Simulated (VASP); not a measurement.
# LaAl2Cl (P6/mmm) in VASP: a series of runs, part 2 of 2

VASP 6.6.1.

## Step 4: Single point, PBE

This run uses another cell than the first one, of 21.94 Å³/atom.

INCAR

```
PREC     = Accurate       # precision mode
ENCUT    = 500            # plane-wave cutoff, eV
EDIFF    = 1E-6           # SCF threshold, eV
ISMEAR   = 0              # smearing method
SIGMA    = 0.1            # smearing width, eV
LREAL    = F              # projectors in reciprocal space
LASPH    = T              # aspherical terms in the spheres
NELM     = 200            # most SCF steps
ALGO     = Normal         # electronic algorithm
ISIF     = 2              # what is computed and relaxed
LWAVE    = F              # write WAVECAR
LCHARG   = F              # write CHGCAR
GGA      = PE             # functional
NBANDS   = 20             # bands
GGA_COMPAT= F            
LMAXMIX  = 6              # l up to which the mixer works
```

KPOINTS

```
Automatic mesh
0
Gamma
  6 6 4
```

POSCAR

```
LaAl2Cl
1.0
    4.6012218500      0.0000000000      0.0000000000
   -2.3006109300      3.9847750100      0.0000000000
    0.0000000000      0.0000000000      4.7866015400
La Al Cl
1 2 1
Direct
    0.0000000000      0.0000000000      0.0000000000
    0.3333333300      0.6666666700      0.5000000000
    0.6666666700      0.3333333300      0.5000000000
    0.0000000000      0.0000000000      0.5000000000
```

Potentials or basis: VASP PAW PBE potentials, release 64 (La, Al, Cl).

On the command line:

```bash
cat potpaw_PBE.64/La/POTCAR potpaw_PBE.64/Al/POTCAR potpaw_PBE.64/Cl/POTCAR > POTCAR
mpirun -np 1 vasp_std > vasp.out
```

OUTCAR:

```text
PREC = Accurate
   ENCUT = 500
   EDIFF = 1E-6
   ISMEAR = 0
   LREAL = F
   LASPH = T
   NELM = 200
   ISIF = 2
   GGA = PE

 ion  position               nearest neighbor table
   1  0.000  0.000  0.000-   4 2.39   4 2.39
   2  0.333  0.667  0.500-   3 2.66   3 2.66   4 2.66   4 2.66   4 2.66   3 2.66
   3  0.667  0.333  0.500-   2 2.66   2 2.66   4 2.66   4 2.66   4 2.66   2 2.66
   4  0.000  0.000  0.500-   1 2.39   1 2.39   3 2.66   2 2.66   3 2.66   2 2.66   3 2.66   2 2.66

  LATTYP: Found a hexagonal cell.
 ALAT       =     4.6012218500
 C/A-ratio  =     1.0402892310

  Lattice vectors:

 A1 = (   4.6012218500,   0.0000000000,   0.0000000000)
 A2 = (  -2.3006109300,   3.9847750100,   0.0000000000)
 A3 = (   0.0000000000,   0.0000000000,   4.7866015400)

Analysis of symmetry for initial positions (statically):
=====================================================================
 Subroutine PRICEL returns:
 Original cell was already a primitive cell.

 Routine SETGRP: Setting up the symmetry group for a
 hexagonal supercell.

 Subroutine GETGRP returns: Found 24 space group operations
 (whereof 24 operations were pure point group operations)
 out of a pool of 24 trial point group operations.

The static configuration has the point symmetry D_6h.

Analysis of symmetry for dynamics (positions and initial velocities):
=====================================================================
 Subroutine PRICEL returns:
 Original cell was already a primitive cell.

 Routine SETGRP: Setting up the symmetry group for a
 hexagonal supercell.

 Subroutine GETGRP returns: Found 24 space group operations
 (whereof 24 operations were pure point group operations)
 out of a pool of 24 trial point group operations.

The dynamic configuration has the point symmetry D_6h.
[... 114 lines left out ...]
   ISMEAR =     0;   SIGMA  =   0.10  broadening in eV -4-tet -1-fermi 0-gaus
   EFERMI_NEDOS =   21; number of points for ismear=-14 and -15
   IALGO  =     38    algorithm
   IMIX   =      4    mixing-type and parameters
     AMIX     =   0.40;   BMIX     =  1.00
     AMIX_MAG =   1.60;   BMIX_MAG =  1.00
  volume/ion in A,a.u.               =      21.94       148.06
  Fermi-wavevector in a.u.,A,eV,Ry     =   1.062618  2.008057 15.363113  1.129157
  Thomas-Fermi vector in A             =   2.198075
   LORBIT       =      0    0 simple, 1 ext, 2 COOP (PROOUT), +10 PAW based schemes
   GGA     = PE    functional components
   LHFCALC =     F    Hartree Fock is set to
   AEXX    =    0.0000 exact exchange contribution
   IVDW    =     0    specifies the selected vdW correction
   LEPSILON=     F    determine dielectric tensor
   LRPA    =     F    only Hartree local field effects (RPA)
 non-spin polarized calculation
 Gauss-broadening in eV      SIGMA  =   0.10
  energy-cutoff  :      500.00
  volume of cell :       87.76
 maximum number of plane-waves:      2261
 NGX is ok and might be reduce to    36

 number of electron      23.9999999 magnetization

 Free energy of the ion-electron system (eV)
  ---------------------------------------------------
  ext. energy  EPLUGINS =         0.00000000
  ---------------------------------------------------
  free energy    TOTEN  =       -13.44648818 eV

  energy without entropy =      -13.43459372  energy(sigma->0) =      -13.44054095

 E-fermi :   7.6998     XC(G=0):  -9.8254

 val. band max:        7.6440599270   @ k =   0.3333  -0.0000   0.0000
 cond. band min:       7.7185772437   @ k =   0.3333  -0.0000   0.2500
 fundamental gap:      0.0745173167
 Fermi energy:         7.6997551482

 k-point     1 :       0.0000    0.0000    0.0000
  band No.  band energies     occupation
      1     -25.0126      2.00000
      2     -11.2129      2.00000
      3     -10.2465      2.00000
      4      -8.6000      2.00000
      5      -8.6000      2.00000
      6       0.3813      2.00000
[... 472 lines left out ...]
     19      10.2006      0.00000
     20      10.3239      0.00000

------------------------ aborting loop because EDIFF is reached ----------------------------------------

  FORCE on cell =-STRESS in cart. coord.  units (eV):
  Direction    XX          YY          ZZ          XY          YZ          ZX
  --------------------------------------------------------------------------------------
  -------------------------------------------------------------------------------------
  Total        4.1687992      4.1687992     21.8533360     -0.0000000     -0.0000000      0.0000000
  in kB       76.1057216     76.1057216    398.9551458     -0.0000001     -0.0000000      0.0000000
  external PRESSURE =     183.7221963 kB  Pullay stress =       0.0000000 kB

 VOLUME and BASIS-vectors are now :
 -----------------------------------------------------------------------------
  energy-cutoff  :      500.00
  volume of cell :       87.76
      direct lattice vectors                 reciprocal lattice vectors
     4.601221850  0.000000000  0.000000000     0.217333576  0.125477599  0.000000000
    -2.300610930  3.984775010  0.000000000     0.000000000  0.250955198  0.000000000
     0.000000000  0.000000000  4.786601540     0.000000000  0.000000000  0.208916492

 POSITION                                       TOTAL-FORCE (eV/Angst)
 -----------------------------------------------------------------------------------
      0.00000      0.00000      0.00000        -0.000000      0.000000      0.000000
     -0.00000      2.65652      2.39330         0.000000      0.000000      0.000000
      2.30061      1.32826      2.39330        -0.000000     -0.000000      0.000000
      0.00000      0.00000      2.39330        -0.000000      0.000000      0.000000
 -----------------------------------------------------------------------------------
    total drift:                               -0.000000      0.000000      0.000000

  FREE ENERGIE OF THE ION-ELECTRON SYSTEM (eV)
  ---------------------------------------------------
  free  energy   TOTEN  =       -13.4464881756 eV

  energy  without entropy=      -13.4345937177  energy(sigma->0) =      -13.44054095
```

OSZICAR:

```text
N       E                     dE             d eps       ncg     rms          rms(c)
DAV:   1     0.209046217955E+03    0.20905E+03   -0.87478E+03   840   0.135E+03
DAV:   2     0.267860805254E+02   -0.18226E+03   -0.16917E+03  1060   0.236E+02
DAV:   3    -0.108919884847E+02   -0.37678E+02   -0.35671E+02  1308   0.120E+02
DAV:   4    -0.134894992674E+02   -0.25975E+01   -0.25846E+01  1444   0.342E+01
DAV:   5    -0.135798966350E+02   -0.90397E-01   -0.90317E-01  1336   0.530E+00    0.153E+01
DAV:   6    -0.134491340402E+02    0.13076E+00   -0.46256E-01  1464   0.708E+00    0.974E+00
DAV:   7    -0.134467987653E+02    0.23353E-02   -0.21331E-01  1388   0.297E+00    0.683E-01
DAV:   8    -0.134463034942E+02    0.49527E-03   -0.21608E-02  1504   0.103E+00    0.441E-01
DAV:   9    -0.134465294085E+02   -0.22591E-03   -0.68806E-03  1344   0.517E-01    0.181E-01
DAV:  10    -0.134464871497E+02    0.42259E-04   -0.10343E-03  1520   0.280E-01    0.640E-02
DAV:  11    -0.134464889667E+02   -0.18170E-05   -0.13002E-04  1432   0.879E-02    0.172E-02
DAV:  12    -0.134464881756E+02    0.79113E-06   -0.89406E-06  1488   0.269E-02
   1 F= -.13446488E+02 E0= -.13440541E+02  d E =-.118945E-01
```

Wall time 75 s (1 thread of Intel Xeon 8481C, shared host); peak memory 0.23 GiB.

What came out:

```
Free energy            : -13.4465 eV
Pressure               : 18.4 GPa
Band gap on the k mesh : zero (bands 12 and 13 overlap by 1.50 eV)
```

Caveat: the stress differs along the axes, from 8 to 40 GPa; spin-orbit coupling is left out, which moves the levels of the heavy elements.

## Step 5: The runs side by side

```csv
task,cell,gap on the mesh (eV),pressure (GPa)
single point,"a = 4.807, b = 4.807, c = 5.393 Å, angles 90.0, 90.0, 120.0°, 4 atoms",none,0.1
relaxation of cell and atoms,"relaxed from a = 4.601, b = 4.601, c = 4.787 Å, angles 90.0, 90.0, 120.0°, 4 atoms",none,0.0
single point,"a = 4.601, b = 4.601, c = 4.787 Å, angles 90.0, 90.0, 120.0°, 4 atoms",none,18.4
```

Alike in all rows: level PBE; potentials or basis VASP PAW PBE potentials, release 64 (La, Al, Cl); no spin polarisation; k mesh 6 × 6 × 4; cutoff (eV) 500; smearing gaussian 0.1 eV.

Caveats: spin-orbit coupling is left out, which moves the levels of the heavy elements; the volume moved by over 15 % at a fixed basis, so the end points are rough (at least some runs); the stress differs along the axes, from 8 to 40 GPa (at least some runs).

Absolute energies hang on the potentials; compare differences alone.

The gap in the log of VASP goes by the Fermi energy; the results here count the filled bands.